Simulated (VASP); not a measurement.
Write the native input for VASP 6.6.1 that does the following.

```yaml
Task: single point
Functional: BLYP
Potentials_or_basis: VASP PAW PBE potentials, release 64 (Na_pv)
Cutoff: 520 eV
k_mesh: 7 × 7 × 10
Occupations: fermi-dirac, width 0.1 eV
Spin: no spin polarisation
Dipole_correction: no
Further_INCAR_settings: ALGO = Normal; EDIFF = 1e-06; NBANDS = 18
```

The structure of Na lies in POSCAR:

```
Na
1.0
    5.7841692629      0.0000000000      0.0000000000
   -2.8920846314      5.0092375215      0.0000000000
    0.0000000000      0.0000000000      3.4366277156
Na
3
Direct
    1.0000000000      0.0000000000      0.0000000000
    0.3333333333      0.6666666667      0.5000000000
    0.6666666667      0.3333333333      0.5000000000
```

This isn't the form of Na at room conditions, which is bcc.

The input as run:

INCAR

```
AGGAC    = 1.0          
AGGAX    = 1.0          
ALDAC    = 0.0          
ALDAX    = 1.0          
ALGO     = Normal         # electronic algorithm
EDIFF    = 1E-6           # SCF threshold, eV
ENCUT    = 520            # plane-wave cutoff, eV
GGA      = B5             # functional
ISIF     = 2              # what is computed and relaxed
ISMEAR   = -1             # smearing method
LASPH    = True           # aspherical terms in the spheres
LCHARG   = False          # write CHGCAR
LREAL    = False          # projectors in reciprocal space
LWAVE    = False          # write WAVECAR
NBANDS   = 18             # bands
NELM     = 60             # most SCF steps
PREC     = Accurate       # precision mode
SIGMA    = 0.1            # smearing width, eV
```

KPOINTS

```
k-points
0
Gamma
  7 7 10
```

Potentials or basis: VASP PAW PBE potentials, release 64 (Na_pv).

Command:

```bash
$ cat potpaw_PBE.64/Na_pv/POTCAR > POTCAR
$ mpirun -np 1 vasp_std > vasp.out
```

Results of the run:

* Pressure: 1.1 GPa
* Band gap on the k mesh: zero (an odd number of electrons rules out a gap without spin polarisation)

Caveat: the PAW data sets were made with another functional, which shifts forces and pressure a little.

Run time: 47 s on 1 thread of Intel Xeon 8481C, with other jobs on the host, peak memory 0.25 GiB.
